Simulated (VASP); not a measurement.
# Cd3HgTe4 (I-42m) in VASP: further runs

Cd3HgTe4 is run at these levels: r2SCAN; tasks: single point.

Everything below comes from runs of VASP 6.6.1. Logs are shortened: lines on timing, memory, paths and dates and some standing lists are left out, and cuts for length are marked.

## Step 1: The cell of the first run

It takes space group I-42m (No. 121, tetragonal). Conventional cell: a = 6.427 Å, b = 6.427 Å, c = 12.856 Å, α = 90.00°, β = 90.00°, γ = 90.00°. Cd (site symmetry -4) has 4 Te at 2.78 Å within 3.7 Å. Within 3.7 Å of Cd (site symmetry -42m) lie 4 Te at 2.78 Å. Within 3.7 Å of Te (site symmetry m) lie 3 Cd at 2.78 Å and 1 Hg at 2.79 Å. Hg (site symmetry -42m) has 4 Te at 2.79 Å within 3.7 Å.

## Step 2: Single point, r2SCAN (volume changed by -6%)

POSCAR

```
Cd3HgTe4
1.0
   -3.2136213396      3.2136213396      6.4280551184
    3.2136213396     -3.2136213396      6.4280551184
    3.2136213396      3.2136213396     -6.4280551184
Cd Te Hg
3 4 1
Direct
    0.7500000000      0.2500000000      0.5000000000
    0.5000000000      0.5000000000      0.0000000000
    0.2500000000      0.7500000000      0.5000000000
    0.1252970005      0.6240322503      0.0000000000
    0.8747029995      0.8747029995      0.4987352498
    0.6240322503      0.1252970005      0.0000000000
    0.3759677497      0.3759677497      0.5012647502
    0.0000000000      0.0000000000      0.0000000000
```

INCAR.step1

```
ALGO     = Normal         # electronic algorithm
EDIFF    = 1E-4           # SCF threshold, eV
ENCUT    = 520            # plane-wave cutoff, eV
GGA      = PE             # functional
ISMEAR   = 0              # smearing method
LASPH    = True           # aspherical terms in the spheres
LCHARG   = False          # write CHGCAR
LREAL    = False          # projectors in reciprocal space
LWAVE    = True           # write WAVECAR
NBANDS   = 46             # bands
NELM     = 100            # most SCF steps
PREC     = Accurate       # precision mode
SIGMA    = 0.01           # smearing width, eV
```

INCAR.step2

```
ALGO     = Normal         # electronic algorithm
EDIFF    = 1E-7           # SCF threshold, eV
ENCUT    = 520            # plane-wave cutoff, eV
ISIF     = 2              # what is computed and relaxed
ISMEAR   = 0              # smearing method
ISTART   = 1            
LASPH    = True           # aspherical terms in the spheres
LCHARG   = False          # write CHGCAR
LMIXTAU  = True         
LREAL    = False          # projectors in reciprocal space
LWAVE    = False          # write WAVECAR
METAGGA  = R2SCAN         # meta-GGA
NBANDS   = 46             # bands
NELM     = 100            # most SCF steps
PREC     = Accurate       # precision mode
SIGMA    = 0.01           # smearing width, eV
```

KPOINTS

```
k-points
0
Gamma
  4 4 4
```

Potentials or basis: VASP PAW PBE potentials, release 64 (Cd, Te, Hg).

Run with:

```console
$ cat potpaw_PBE.64/Cd/POTCAR potpaw_PBE.64/Te/POTCAR potpaw_PBE.64/Hg/POTCAR > POTCAR
$ cp INCAR.step1 INCAR
$ mpirun -np 1 vasp_std > vasp.out
$ cp INCAR.step2 INCAR
$ mpirun -np 1 vasp_std > vasp.out
```

OUTCAR:

```text
EDIFF = 1E-7
   ENCUT = 520
   ISIF = 2
   ISMEAR = 0
   ISTART = 1
   LASPH = True
   LREAL = False
   METAGGA = R2SCAN
   NELM = 100
   PREC = Accurate

 ion  position               nearest neighbor table
   1  0.750  0.250  0.500-   4 2.78   5 2.78   7 2.78   6 2.78
   2  0.500  0.500  0.000-   4 2.78   5 2.78   6 2.78   7 2.78
   3  0.250  0.750  0.500-   5 2.78   6 2.78   7 2.78   4 2.78
   4  0.125  0.624  0.000-   3 2.78   1 2.78   2 2.78   8 2.79
   5  0.875  0.875  0.499-   1 2.78   3 2.78   2 2.78   8 2.79
   6  0.624  0.125  0.000-   1 2.78   3 2.78   2 2.78   8 2.79
   7  0.376  0.376  0.501-   1 2.78   3 2.78   2 2.78   8 2.79
   8  0.000  0.000  0.000-   7 2.79   4 2.79   6 2.79   5 2.79

  LATTYP: Found a body centered tetragonal cell.
 ALAT       =     6.4272426792
 C/A-ratio  =     2.0002528111

  Lattice vectors:

 A1 = (  -3.2136213396,   3.2136213396,   6.4280551184)
 A2 = (   3.2136213396,  -3.2136213396,   6.4280551184)
 A3 = (   3.2136213396,   3.2136213396,  -6.4280551184)

Analysis of symmetry for initial positions (statically):
=====================================================================
 Subroutine PRICEL returns:
 Original cell was already a primitive cell.

 Routine SETGRP: Setting up the symmetry group for a
 body centered tetragonal supercell.

 Subroutine GETGRP returns: Found  8 space group operations
 (whereof  8 operations were pure point group operations)
 out of a pool of 16 trial point group operations.

The static configuration has the point symmetry D_2d.

Analysis of symmetry for dynamics (positions and initial velocities):
=====================================================================
 Subroutine PRICEL returns:
 Original cell was already a primitive cell.

 Routine SETGRP: Setting up the symmetry group for a
 body centered tetragonal supercell.

 Subroutine GETGRP returns: Found  8 space group operations
 (whereof  8 operations were pure point group operations)
 out of a pool of 16 trial point group operations.

The dynamic configuration has the point symmetry D_2d.

 Subroutine INISYM returns: Found  8 space group operations
 (whereof  8 operations are pure point group operations),
 and found     1 'primitive' translations

----------------------------------------------------------------------------------------

                                     Primitive cell

  volume of cell :     265.5394

  direct lattice vectors                    reciprocal lattice vectors
    -3.213621340  3.213621340  6.428055118     0.000000000  0.155587715  0.077784025
     3.213621340 -3.213621340  6.428055118     0.155587715  0.000000000  0.077784025
     3.213621340  3.213621340 -6.428055118     0.155587715  0.155587715  0.000000000

  length of vectors
     7.872395876  7.872395876  7.872395876     0.173947956  0.173947956  0.220034256

  position of ions in fractional coordinates (direct lattice)
     0.750000000  0.250000000  0.500000000
     0.500000000  0.500000000  0.000000000
     0.250000000  0.750000000  0.500000000
     0.125297000  0.624032250  0.000000000
     0.874703000  0.874703000  0.498735250
     0.624032250  0.125297000  0.000000000
     0.375967750  0.375967750  0.501264750
     0.000000000  0.000000000  0.000000000

  ion indices of the primitive-cell ions
   primitive index   ion index
                 1           1
                 2           2
                 3           3
                 4           4
                 5           5
                 6           6
                 7           7
                 8           8

----------------------------------------------------------------------------------------

 KPOINTS: k-points

Automatic generation of k-mesh.
 Grid dimensions read from file:
 generate k-points for:    4    4    4

 Generating k-lattice:

  Cartesian coordinates                     Fractional coordinates (reciprocal lattice)
     0.000000000  0.038896929  0.019446006     0.250000000  0.000000000  0.000000000
     0.038896929  0.000000000  0.019446006     0.000000000  0.250000000  0.000000000
     0.038896929  0.038896929  0.000000000     0.000000000  0.000000000  0.250000000

  Length of vectors
     0.043486989  0.043486989  0.055008564

  Shift w.r.t. Gamma in fractional coordinates (k-lattice)
     0.000000000  0.000000000  0.000000000

 Subroutine IBZKPT returns following result:
 ===========================================

 Found     13 irreducible k-points:

 Following reciprocal coordinates:
            Coordinates               Weight
  0.000000  0.000000  0.000000      1.000000
  0.250000  0.000000  0.000000      8.000000
  0.500000  0.000000  0.000000      4.000000
  0.250000  0.250000  0.000000      8.000000
  0.500000  0.250000  0.000000     16.000000
 -0.250000  0.250000  0.000000      4.000000
  0.500000  0.500000  0.000000      2.000000
  0.250000  0.250000  0.250000      2.000000
 -0.250000  0.250000  0.250000      4.000000
[... 32 lines left out ...]
   PSTRESS=    0.0 pullay stress
   NELECT =      72.0000    total number of electrons
   NUPDOWN=      -1.0000    fix difference up-down
   EMIN   =  10.00;   EMAX   =-10.00  energy-range for DOS
   EFERMI =   0.00;   METHOD = LEGACY
   ISMEAR =     0;   SIGMA  =   0.01  broadening in eV -4-tet -1-fermi 0-gaus
   EFERMI_NEDOS =   21; number of points for ismear=-14 and -15
   IALGO  =     38    algorithm
   IMIX   =      4    mixing-type and parameters
     AMIX     =   0.40;   BMIX     =  1.00
     AMIX_MAG =   1.60;   BMIX_MAG =  1.00
  volume/ion in A,a.u.               =      33.19       223.99
  Fermi-wavevector in a.u.,A,eV,Ry     =   1.059602  2.002357 15.276021  1.122756
  Thomas-Fermi vector in A             =   2.194953
   LORBIT       =      0    0 simple, 1 ext, 2 COOP (PROOUT), +10 PAW based schemes
   METAGGA = R2SCAN    functional components
   LHFCALC =     F    Hartree Fock is set to
   AEXX    =    0.0000 exact exchange contribution
   IVDW    =     0    specifies the selected vdW correction
   LEPSILON=     F    determine dielectric tensor
   LRPA    =     F    only Hartree local field effects (RPA)
 non-spin polarized calculation
 Gauss-broadening in eV      SIGMA  =   0.01
  energy-cutoff  :      520.00
  volume of cell :      265.54
 maximum number of plane-waves:      7196
 NGX is ok and might be reduce to    60
   NGX = 29   NGY = 29   NGZ = 29

 number of electron      72.0000009 magnetization

 Free energy of the ion-electron system (eV)
  ---------------------------------------------------
  ext. energy  EPLUGINS =         0.00000000
  ---------------------------------------------------
  free energy    TOTEN  =      -214.91374761 eV

  energy without entropy =     -214.91374761  energy(sigma->0) =     -214.91374761

 E-fermi :   2.5783     XC(G=0):  -9.2657

 val. band max:        2.5143432453   @ k =   0.0000   0.0000   0.0000
 cond. band min:       3.4133880917   @ k =   0.0000   0.0000   0.0000
 fundamental gap:      0.8990448464
 Fermi energy:         2.5783049991

 k-point     1 :       0.0000    0.0000    0.0000
  band No.  band energies     occupation
      1      -9.3840      2.00000
      2      -8.7478      2.00000
      3      -8.7478      2.00000
      4      -8.7460      2.00000
      5      -6.2193      2.00000
      6      -6.2193      2.00000
[... 38 lines left out ...]
     45       7.4363      0.00000
     46       7.4363      0.00000

 k-point     2 :       0.2500    0.0000    0.0000
  band No.  band energies     occupation
      1      -9.2715      2.00000
      2      -8.8094      2.00000
      3      -8.7746      2.00000
      4      -8.7655      2.00000
      5      -6.2069      2.00000
      6      -6.2010      2.00000
[... 38 lines left out ...]
     45       7.8976      0.00000
     46       8.1048      0.00000

 k-point     3 :       0.5000    0.0000    0.0000
  band No.  band energies     occupation
      1      -9.0485      2.00000
      2      -8.9851      2.00000
      3      -8.7954      2.00000
      4      -8.7862      2.00000
      5      -6.1852      2.00000
      6      -6.1735      2.00000
[... 479 lines left out ...]
     45       8.0226      0.00000
     46       8.0226      0.00000

 k-point    13 :       0.5000    0.5000    0.5000
  band No.  band energies     occupation
      1      -9.0975      2.00000
      2      -9.0293      2.00000
      3      -8.7460      2.00000
      4      -8.7460      2.00000
      5      -6.1743      2.00000
      6      -6.1743      2.00000
[... 38 lines left out ...]
     45       9.4073      0.00000
     46       9.4074      0.00000

------------------------ aborting loop because EDIFF is reached ----------------------------------------

  FORCE on cell =-STRESS in cart. coord.  units (eV):
  Direction    XX          YY          ZZ          XY          YZ          ZX
  --------------------------------------------------------------------------------------
  -------------------------------------------------------------------------------------
  Total        4.9644261      4.9644261      4.9606563      0.0000000      0.0000000      0.0000000
  in kB       29.9537116     29.9537116     29.9309656      0.0000000      0.0000000      0.0000000
  external PRESSURE =      29.9461296 kB  Pullay stress =       0.0000000 kB

 VOLUME and BASIS-vectors are now :
 -----------------------------------------------------------------------------
  energy-cutoff  :      520.00
  volume of cell :      265.54
      direct lattice vectors                 reciprocal lattice vectors
    -3.213621340  3.213621340  6.428055118     0.000000000  0.155587715  0.077784025
     3.213621340 -3.213621340  6.428055118     0.155587715  0.000000000  0.077784025
     3.213621340  3.213621340 -6.428055118     0.155587715  0.155587715  0.000000000

 POSITION                                       TOTAL-FORCE (eV/Angst)
 -----------------------------------------------------------------------------------
     -0.00000      3.21362      3.21403        -0.000000      0.000000      0.000000
      0.00000      0.00000      6.42806        -0.000000      0.000000     -0.000000
      3.21362     -0.00000      3.21403        -0.000000      0.000000      0.000000
      1.60275     -1.60275      4.81673        -0.004775      0.004775     -0.004141
      1.60275      1.60275      8.03938        -0.004775     -0.004775      0.004141
     -1.60275      1.60275      4.81673         0.004775     -0.004775     -0.004141
      1.61088      1.61088      1.61133         0.004775      0.004775      0.004141
      0.00000      0.00000      0.00000        -0.000000      0.000000      0.000000
 -----------------------------------------------------------------------------------
    total drift:                                0.000061      0.000061      0.000063

  FREE ENERGIE OF THE ION-ELECTRON SYSTEM (eV)
  ---------------------------------------------------
  free  energy   TOTEN  =      -214.9137476121 eV

  energy  without entropy=     -214.9137476121  energy(sigma->0) =     -214.91374761
```

Run time: 7.2 min. Hardware: 1 thread of Intel Xeon 6975P-C (Granite Rapids), shared host; peak memory 0.6 GiB.

What came out:

| Item | Value |
| --- | --- |
| Free energy | -214.9137 eV |
| Pressure | 3.0 GPa |
| Largest force | 0.008 eV/Å |
| Band gap on the k mesh | 0.90 eV, direct |

Forces on the atoms (eV/Å):
```
Cd   0.000  0.000  0.000
Cd   0.000  0.000  0.000
Cd   0.000  0.000  0.000
Te  -0.005  0.005 -0.004
Te  -0.005 -0.005  0.004
Te   0.005 -0.005 -0.004
Te   0.005  0.005  0.004
Hg   0.000  0.000  0.000
```

Caveat: the cell differs from its parent crystal (volume changed by -6%); the PAW data sets were made with another functional, which shifts forces and pressure a little; spin-orbit coupling is left out, which moves the levels of the heavy elements.

## Step 3: Single point, r2SCAN (volume changed by -3%)

Edit POSCAR of step 2 so:

```diff
@@ -2,5 +2,5 @@
 1.0
-   -3.2136213396      3.2136213396      6.4280551184
-    3.2136213396     -3.2136213396      6.4280551184
-    3.2136213396      3.2136213396     -6.4280551184
+   -3.2474514188      3.2474514188      6.4957238293
+    3.2474514188     -3.2474514188      6.4957238293
+    3.2474514188      3.2474514188     -6.4957238293
 Cd Te Hg
```

INCAR.step1

```
ALGO = Normal ; EDIFF = 1E-4
ENCUT = 520 ; GGA = PE
ISMEAR = 0 ; LASPH = T
LCHARG = F ; LREAL = F
LWAVE = T ; NBANDS = 46
NELM = 80 ; PREC = Accurate
SIGMA = 0.01
```

INCAR.step2

```
ALGO = Normal ; EDIFF = 1E-6
ENCUT = 520 ; ISIF = 2
ISMEAR = 0 ; ISTART = 1
LASPH = T ; LCHARG = F
LMIXTAU = T ; LREAL = F
LWAVE = F ; METAGGA = R2SCAN
NBANDS = 46 ; NELM = 80
PREC = Accurate ; SIGMA = 0.01
```

KPOINTS is that of step 2.

Potentials or basis: VASP PAW PBE potentials, release 64 (Cd, Te, Hg).

Run with:

```console
$ cat potpaw_PBE.64/Cd/POTCAR potpaw_PBE.64/Te/POTCAR potpaw_PBE.64/Hg/POTCAR > POTCAR
$ cp INCAR.step1 INCAR
$ mpirun -np 1 vasp_std > vasp.out
$ cp INCAR.step2 INCAR
$ mpirun -np 1 vasp_std > vasp.out
```

Run time: 6.2 min. Hardware: 1 thread of Intel Xeon 6975P-C (Granite Rapids), shared host; peak memory 0.61 GiB.

The run converged. Its results:

- Free energy: -215.0298 eV
- Pressure: 1.4 GPa
- Band gap on the k mesh: 0.80 eV, direct

Forces in eV/Å, atoms in the order of the input:
```
Cd   0.000  0.000  0.000
Cd   0.000  0.000  0.000
Cd   0.000  0.000  0.000
Te  -0.002  0.002 -0.001
Te  -0.002 -0.002  0.001
Te   0.002 -0.002 -0.001
Te   0.002  0.002  0.001
Hg   0.000  0.000  0.000
```

Levels at points of the mesh, in eV from the valence-band top:
| k point | band 32 | band 33 | band 34 | band 35 | band 36 | band 37 | band 38 | band 39 | band 40 | band 41 |
| --- | --- | --- | --- | --- | --- | --- | --- | --- | --- | --- |
| (0.00, 0.00, 0.00) | -1.99 | -1.99 | 0.00 | 0.00 | 0.00 | 0.80 | 2.71 | 2.86 | 4.20 | 4.53 |
| (0.50, 0.00, 0.00) | -1.62 | -1.55 | -1.52 | -0.93 | -0.80 | 2.75 | 3.40 | 3.85 | 3.90 | 4.27 |
| (0.50, 0.50, 0.00) | -0.92 | -0.87 | -0.80 | -0.77 | -0.76 | 1.55 | 2.14 | 3.21 | 3.43 | 5.42 |
| (0.50, 0.50, 0.50) | -1.94 | -1.22 | -1.22 | -1.08 | -1.08 | 2.19 | 2.86 | 2.86 | 2.99 | 3.14 |

Caveat: the cell differs from its parent crystal (volume changed by -3%); the PAW data sets were made with another functional, which shifts forces and pressure a little; spin-orbit coupling is left out, which moves the levels of the heavy elements.

## Step 4: Single point, r2SCAN

This run uses another cell than the first one, of 35.31 Å³/atom, 1.064 times its volume.

Edit POSCAR of step 3 so:

```diff
@@ -2,5 +2,5 @@
 1.0
-   -3.2474514188      3.2474514188      6.4957238293
-    3.2474514188     -3.2474514188      6.4957238293
-    3.2474514188      3.2474514188     -6.4957238293
+   -3.2805909670      3.2805909670      6.5620113038
+    3.2805909670     -3.2805909670      6.5620113038
+    3.2805909670      3.2805909670     -6.5620113038
 Cd Te Hg
```

INCAR.step1

```
ALGO     = Normal         # electronic algorithm
EDIFF    = 1E-4           # SCF threshold, eV
ENCUT    = 520            # plane-wave cutoff, eV
GGA      = PE             # functional
ISMEAR   = 0              # smearing method
LASPH    = True           # aspherical terms in the spheres
LCHARG   = False          # write CHGCAR
LREAL    = False          # projectors in reciprocal space
LWAVE    = True           # write WAVECAR
NBANDS   = 46             # bands
NELM     = 60             # most SCF steps
PREC     = Accurate       # precision mode
SIGMA    = 0.01           # smearing width, eV
```

INCAR.step2

```
ALGO     = Normal         # electronic algorithm
EDIFF    = 1E-6           # SCF threshold, eV
ENCUT    = 520            # plane-wave cutoff, eV
ISIF     = 2              # what is computed and relaxed
ISMEAR   = 0              # smearing method
ISTART   = 1            
LASPH    = True           # aspherical terms in the spheres
LCHARG   = False          # write CHGCAR
LMIXTAU  = True         
LREAL    = False          # projectors in reciprocal space
LWAVE    = False          # write WAVECAR
METAGGA  = R2SCAN         # meta-GGA
NBANDS   = 46             # bands
NELM     = 60             # most SCF steps
PREC     = Accurate       # precision mode
SIGMA    = 0.01           # smearing width, eV
```

KPOINTS is that of step 3.

Run with:

```console
$ cat potpaw_PBE.64/Cd/POTCAR potpaw_PBE.64/Te/POTCAR potpaw_PBE.64/Hg/POTCAR > POTCAR
$ cp INCAR.step1 INCAR
$ mpirun -np 1 vasp_std > vasp.out
$ cp INCAR.step2 INCAR
$ mpirun -np 1 vasp_std > vasp.out
```

It took 7.2 min on 1 thread of Intel Xeon 6975P-C (Granite Rapids), shared host; peak memory 0.62 GiB.

The run converged. Its results:

* Free energy: -215.0691 eV
* Pressure: 0.1 GPa
* Band gap on the k mesh: 0.71 eV, direct

Levels at points of the mesh, in eV from the valence-band top:
```csv
k point,band 32,band 33,band 34,band 35,band 36,band 37,band 38,band 39,band 40,band 41
"(0.00, 0.00, 0.00)",-1.88,-1.88,0.00,0.00,0.00,0.71,2.71,2.93,4.10,4.43
"(0.50, 0.00, 0.00)",-1.53,-1.46,-1.43,-0.88,-0.76,2.67,3.31,3.77,3.84,4.29
"(0.50, 0.50, 0.00)",-0.87,-0.82,-0.75,-0.72,-0.71,1.53,2.11,3.14,3.37,5.42
"(0.50, 0.50, 0.50)",-1.83,-1.15,-1.15,-1.01,-1.01,2.18,2.93,2.93,3.00,3.11
```

Caveat: the PAW data sets were made with another functional, which shifts forces and pressure a little; spin-orbit coupling is left out, which moves the levels of the heavy elements. r2SCAN opens gaps a little over a GGA but as a rule still falls short of measured ones.

## Step 5: The runs side by side

| cell | gap on the mesh (eV) | pressure (GPa) |
| --- | --- | --- |
| a = 7.872 Å, angles 131.8, 131.8, 70.5°, 8 atoms | 0.90 | 3.0 |
| a = 7.955 Å, angles 131.8, 131.8, 70.5°, 8 atoms | 0.80 | 1.4 |
| a = 8.036 Å, angles 131.8, 131.8, 70.5°, 8 atoms | 0.71 | 0.1 |

Alike in all rows: task single point; level r2SCAN; potentials or basis VASP PAW PBE potentials, release 64 (Cd, Te, Hg); no spin polarisation; k mesh 4 × 4 × 4; cutoff (eV) 520; smearing gaussian 0.01 eV.

Caveats: the PAW data sets were made with another functional, which shifts forces and pressure a little; spin-orbit coupling is left out, which moves the levels of the heavy elements.

Absolute energies hang on the potentials; compare differences alone.
